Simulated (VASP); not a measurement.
# NaH (a cell with a defect) in VASP: single point with PBEsol

Aim: the single point of NaH (a cell with a defect) with PBEsol.

Everything below comes from runs of VASP 6.6.1. Logs are shortened: lines on timing, memory, paths and dates and some standing lists are left out, and cuts for length are marked.

## 1. The cell of the first run

The cell holds a defect, 64 atoms: a = 9.586 Å, b = 9.586 Å, c = 9.586 Å, α = 90.00°, β = 90.00°, γ = 90.00°.

## 2. Single point, PBEsol

The input, INCAR:

```
SYSTEM = NaH
PREC = Accurate ; ENCUT = 400
EDIFF = 1E-6 ; ISMEAR = -1
SIGMA = 0.05 ; LREAL = Auto
LASPH = .TRUE. ; NELM = 120
ALGO = Normal ; ISIF = 2
LWAVE = .FALSE. ; LCHARG = .FALSE.
GGA = PS ; NBANDS = 166
ISYM = 0 ; GGA_COMPAT = .FALSE.
```

The input, KPOINTS:

```
Automatic mesh
0
Gamma
  1 1 1
  0.25 0.25 0.25
```

The input, POSCAR:

```
NaH
1.0
    9.5855340000      0.0000000000      0.0000000000
    0.0000000000      9.5855340000      0.0000000000
    0.0000000000      0.0000000000      9.5855340000
Na H
32 32
Direct
    0.4918030000      0.2386310000      0.2420280000
    0.9731480000      0.9889280000      0.9950280000
    0.9917750000      0.9902280000      0.4933430000
    0.9915250000      0.4908990000      0.9943010000
    0.9950400000      0.4869000000      0.4969230000
    0.5152290000      0.9894590000      0.9951220000
    0.4945070000      0.9928990000      0.4966170000
    0.4953450000      0.4881550000      0.9912420000
    0.2454240000      0.2611700000      0.9951440000
    0.2447660000      0.2431460000      0.4936680000
    0.2455600000      0.7193880000      0.9952910000
    0.2400140000      0.7391490000      0.4961150000
    0.7438090000      0.2428690000      0.9942660000
    0.7466160000      0.2376760000      0.4966150000
    0.7464930000      0.7388990000      0.9898970000
    0.7438740000      0.7379010000      0.4931130000
    0.2451940000      0.9892370000      0.2653270000
    0.2451940000      0.9891180000      0.7231760000
    0.2422380000      0.4881470000      0.2455740000
    0.2444090000      0.4909820000      0.7417120000
    0.7467260000      0.9931100000      0.2443900000
    0.7435490000      0.9901060000      0.7415960000
    0.7420510000      0.4928980000      0.2493270000
    0.7471340000      0.4868960000      0.7453130000
    0.9949690000      0.2396660000      0.2443630000
    0.9942470000      0.2401570000      0.7440040000
    0.9965650000      0.7431160000      0.2406250000
    0.9948980000      0.7401890000      0.7450580000
    0.4992310000      0.4930690000      0.4920090000
    0.4944510000      0.2395780000      0.7448260000
    0.4971790000      0.7377570000      0.2471470000
    0.4905520000      0.7431910000      0.7469310000
    0.2374450000      0.9971840000      0.4942340000
    0.2380290000      0.4901750000      0.9880690000
    0.2431450000      0.4896480000      0.4949000000
    0.7441200000      0.9970580000      0.9871900000
    0.7446380000      0.9908150000      0.4945150000
    0.7446710000      0.4893510000      0.9931990000
    0.7705280000      0.4612790000      0.5207040000
    0.0001000000      0.2347260000      0.9938150000
    0.0013300000      0.2332790000      0.4940310000
    0.0060480000      0.7475160000      0.9897290000
    0.9961150000      0.7423820000      0.4947040000
    0.4868910000      0.2292230000      0.9903890000
    0.4920070000      0.2374990000      0.4950110000
    0.4885960000      0.7462440000      0.9939770000
    0.4621680000      0.7699310000      0.5221310000
    0.0057600000      0.9945050000      0.2366110000
    0.9997130000      0.9906670000      0.7495380000
    0.9969650000      0.4894780000      0.2420910000
    0.0008250000      0.4902430000      0.7508360000
    0.4883360000      0.9907340000      0.2382610000
    0.4867420000      0.9945540000      0.7556730000
    0.4656830000      0.4638890000      0.2148930000
    0.4921480000      0.4894120000      0.7461690000
    0.6206010000      0.6184800000      0.3701860000
    0.2404810000      0.2289590000      0.2365190000
    0.2440840000      0.2347380000      0.7499530000
    0.2438900000      0.7461610000      0.2382640000
    0.2396710000      0.7476230000      0.7557810000
    0.7449520000      0.2376150000      0.2417270000
    0.7441430000      0.2333070000      0.7509310000
    0.7718710000      0.7703310000      0.2120110000
    0.7447130000      0.7423130000      0.7459760000
```

Potentials or basis: VASP PAW PBE potentials, release 64 (Na_pv, H).

Command:

```bash
$ cat potpaw_PBE.64/Na_pv/POTCAR potpaw_PBE.64/H/POTCAR > POTCAR
$ mpirun -np 1 vasp_std > vasp.out
```

OUTCAR:

```text
SYSTEM = NaH
   PREC = Accurate
   ENCUT = 400
   EDIFF = 1E-6
   ISMEAR = -1
   LREAL = Auto
   LASPH = .TRUE.
   NELM = 120
   ISIF = 2
   GGA = PS
   ISYM = 0

 ion  position               nearest neighbor table
   1  0.492  0.239  0.242-
   2  0.973  0.989  0.995-
   3  0.992  0.990  0.493-
   4  0.992  0.491  0.994-
   5  0.995  0.487  0.497-
   6  0.515  0.989  0.995-
[... 56 lines left out ...]
  63  0.772  0.770  0.212-
  64  0.745  0.742  0.746-

IMPORTANT INFORMATION: All symmetrisations will be switched off!
NOSYMM: (Re-)initialisation of all symmetry stuff for point group C_1.

----------------------------------------------------------------------------------------

                                     Primitive cell

  volume of cell :     880.7425

  direct lattice vectors                    reciprocal lattice vectors
     9.585534000  0.000000000  0.000000000     0.104323870  0.000000000  0.000000000
     0.000000000  9.585534000  0.000000000     0.000000000  0.104323870  0.000000000
     0.000000000  0.000000000  9.585534000     0.000000000  0.000000000  0.104323870

  length of vectors
     9.585534000  9.585534000  9.585534000     0.104323870  0.104323870  0.104323870

  position of ions in fractional coordinates (direct lattice)
     0.491803000  0.238631000  0.242028000
     0.973148000  0.988928000  0.995028000
     0.991775000  0.990228000  0.493343000
     0.991525000  0.490899000  0.994301000
     0.995040000  0.486900000  0.496923000
     0.515229000  0.989459000  0.995122000
[... 56 lines left out ...]
     0.771871000  0.770331000  0.212011000
     0.744713000  0.742313000  0.745976000

  ion indices of the primitive-cell ions
   primitive index   ion index
                 1           1
                 2           2
                 3           3
                 4           4
                 5           5
                 6           6
[... 56 lines left out ...]
                63          63
                64          64

----------------------------------------------------------------------------------------

 KPOINTS: Automatic mesh

Automatic generation of k-mesh.
 Grid dimensions read from file:
 generate k-points for:    1    1    1

 Generating k-lattice:

[... 40 lines left out ...]
   EDIFF  = 0.1E-05   stopping-criterion for ELM
   LREAL  =      T    real-space projection
   EDIFFG = 0.1E-04   stopping-criterion for IOM
   NSW    =      0    number of steps for IOM
   IBRION =     -1    ionic relax: 0-MD 1-quasi-New 2-CG
   NFREE  =      0    steps in history (QN), initial steepest desc. (CG)
   ISIF   =      2    stress and relaxation
   ISYM   =      0    0-nonsym 1-usesym 2-fastsym
   POTIM  = 0.5000    time-step for ionic-motion
   TEBEG  =    0.0;   TEEND  =   0.0 temperature during run
   PSTRESS=    0.0 pullay stress
   NELECT =     256.0000    total number of electrons
   NUPDOWN=      -1.0000    fix difference up-down
   EMIN   =  10.00;   EMAX   =-10.00  energy-range for DOS
   EFERMI =   0.00;   METHOD = LEGACY
   ISMEAR =    -1;   SIGMA  =   0.05  broadening in eV -4-tet -1-fermi 0-gaus
   EFERMI_NEDOS =   21; number of points for ismear=-14 and -15
   IALGO  =     38    algorithm
   IMIX   =      4    mixing-type and parameters
     AMIX     =   0.40;   BMIX     =  1.00
     AMIX_MAG =   1.60;   BMIX_MAG =  1.00
  volume/ion in A,a.u.               =      13.76        92.87
  Fermi-wavevector in a.u.,A,eV,Ry     =   1.084439  2.049293 16.000563  1.176008
  Thomas-Fermi vector in A             =   2.220529
   LORBIT       =      0    0 simple, 1 ext, 2 COOP (PROOUT), +10 PAW based schemes
   GGA     = PS    functional components
   LHFCALC =     F    Hartree Fock is set to
   AEXX    =    0.0000 exact exchange contribution
   IVDW    =     0    specifies the selected vdW correction
   LEPSILON=     F    determine dielectric tensor
   LRPA    =     F    only Hartree local field effects (RPA)
 non-spin polarized calculation
  energy-cutoff  :      400.00
  volume of cell :      880.74
 maximum number of plane-waves:     16008
 NGX is ok and might be reduce to    64

 number of electron     255.9999874 magnetization

 Free energy of the ion-electron system (eV)
  ---------------------------------------------------
  ext. energy  EPLUGINS =         0.00000000
  ---------------------------------------------------
  free energy    TOTEN  =      -160.20931655 eV

  energy without entropy =     -160.20931425  energy(sigma->0) =     -160.20931540

 E-fermi :   1.0654     XC(G=0):  -7.9449

 val. band max:        0.3668739043   @ k =  -0.2500  -0.2500   0.2500
 cond. band min:       1.7648209195   @ k =  -0.2500  -0.2500   0.2500
 fundamental gap:      1.3979470152
 Fermi energy:         1.0653900886

 k-point     1 :       0.2500    0.2500    0.2500
  band No.  band energies     occupation
      1     -23.3066      2.00000
      2     -23.2975      2.00000
      3     -23.2900      2.00000
      4     -23.2646      2.00000
      5     -23.2556      2.00000
      6     -23.2538      2.00000
[... 561 lines left out ...]
    139       4.0374      0.00000
    140       4.0600      0.00000
 [bands above 140 left out]

------------------------ aborting loop because EDIFF is reached ----------------------------------------

  FORCE on cell =-STRESS in cart. coord.  units (eV):
  Direction    XX          YY          ZZ          XY          YZ          ZX
  --------------------------------------------------------------------------------------
  -------------------------------------------------------------------------------------
  Total        1.9900908      1.9904579      2.0013155     -0.2134029     -0.2092847      0.1258816
  in kB        3.6202164      3.6208842      3.6406356     -0.3882057     -0.3807143      0.2289939
  external PRESSURE =       3.6272454 kB  Pullay stress =       0.0000000 kB

 VOLUME and BASIS-vectors are now :
 -----------------------------------------------------------------------------
  energy-cutoff  :      400.00
  volume of cell :      880.74
      direct lattice vectors                 reciprocal lattice vectors
     9.585534000  0.000000000  0.000000000     0.104323870  0.000000000  0.000000000
     0.000000000  9.585534000  0.000000000     0.000000000  0.104323870  0.000000000
     0.000000000  0.000000000  9.585534000     0.000000000  0.000000000  0.104323870

 POSITION                                       TOTAL-FORCE (eV/Angst)
 -----------------------------------------------------------------------------------
      4.71419      2.28741      2.31997        -0.004666     -0.019803     -0.015403
      9.32814      9.47940      9.53787         0.010026      0.003271      0.004373
      9.50669      9.49186      4.72896         0.001751      0.007416     -0.003605
      9.50430      4.70553      9.53091         0.004093      0.001434      0.005568
      9.53799      4.66720      4.76327         0.014683     -0.001757     -0.001760
      4.93875      9.48449      9.53878        -0.003365      0.004782      0.005273
[... 56 lines left out ...]
      7.39880      7.38403      2.03224         0.004809     -0.002956      0.012877
      7.13847      7.11547      7.15058         0.005856     -0.000085      0.002023
 -----------------------------------------------------------------------------------
    total drift:                               -0.009142      0.005487     -0.008130

  FREE ENERGIE OF THE ION-ELECTRON SYSTEM (eV)
  ---------------------------------------------------
  free  energy   TOTEN  =      -160.2093165453 eV

  energy  without entropy=     -160.2093142508  energy(sigma->0) =     -160.20931540
```

It took 15 min on 1 thread of Intel Xeon 8259CL, shared host; peak memory 0.68 GiB.

Results:

* Free energy: -160.2093 eV
* Pressure: 0.4 GPa
* Largest force: 0.026 eV/Å
* Band gap on the k mesh: 1.40 eV

Forces in eV/Å, atoms in the order of the input:
```
Na  -0.005 -0.020 -0.015
Na   0.010  0.003  0.004
Na   0.002  0.007 -0.004
Na   0.004  0.001  0.006
Na   0.015 -0.002 -0.002
Na  -0.003  0.005  0.005
Na   0.003 -0.004 -0.004
Na   0.003 -0.006 -0.002
Na   0.000 -0.010  0.004
Na  -0.007 -0.002 -0.004
Na  -0.007  0.001  0.000
Na   0.007 -0.002  0.006
Na  -0.008  0.003  0.001
Na   0.005 -0.008  0.005
Na  -0.004  0.002  0.010
Na  -0.005 -0.001  0.008
Na   0.004  0.008 -0.009
Na   0.002  0.000  0.008
Na  -0.020 -0.003 -0.007
Na   0.000  0.003 -0.006
Na  -0.007 -0.002  0.001
Na  -0.007  0.007  0.001
Na   0.009 -0.007 -0.016
Na  -0.006 -0.001  0.004
Na   0.003  0.003 -0.002
Na  -0.002  0.003 -0.001
Na   0.000 -0.004  0.000
Na   0.006 -0.004 -0.002
Na  -0.002  0.003  0.011
Na   0.001  0.004  0.001
Na  -0.005  0.013 -0.011
Na   0.006 -0.003 -0.012
H   -0.003 -0.003  0.001
H    0.002  0.003 -0.002
H    0.004 -0.001 -0.003
H    0.006 -0.002 -0.003
H    0.003 -0.003  0.001
H    0.004  0.004  0.000
H    0.004  0.010  0.000
H   -0.005  0.000 -0.003
H   -0.007  0.003  0.003
H   -0.005  0.002 -0.003
H    0.000  0.000  0.002
H    0.001  0.004 -0.003
H    0.002  0.005 -0.002
H   -0.003 -0.004 -0.004
H    0.012  0.001 -0.002
H   -0.003 -0.002  0.000
H   -0.005 -0.003 -0.003
H   -0.004  0.001  0.002
H   -0.004 -0.001 -0.004
H    0.003 -0.003  0.005
H   -0.002 -0.003 -0.003
H    0.008  0.006  0.016
H    0.000  0.002  0.007
H   -0.014 -0.013 -0.003
H    0.001  0.007  0.006
H   -0.004  0.001 -0.004
H    0.001 -0.002  0.003
H   -0.001  0.002  0.001
H    0.003  0.003  0.006
H    0.004  0.000 -0.004
H    0.005 -0.003  0.013
H    0.006  0.000  0.002
```

Caveat: the PAW data sets were made with another functional, which shifts forces and pressure a little.
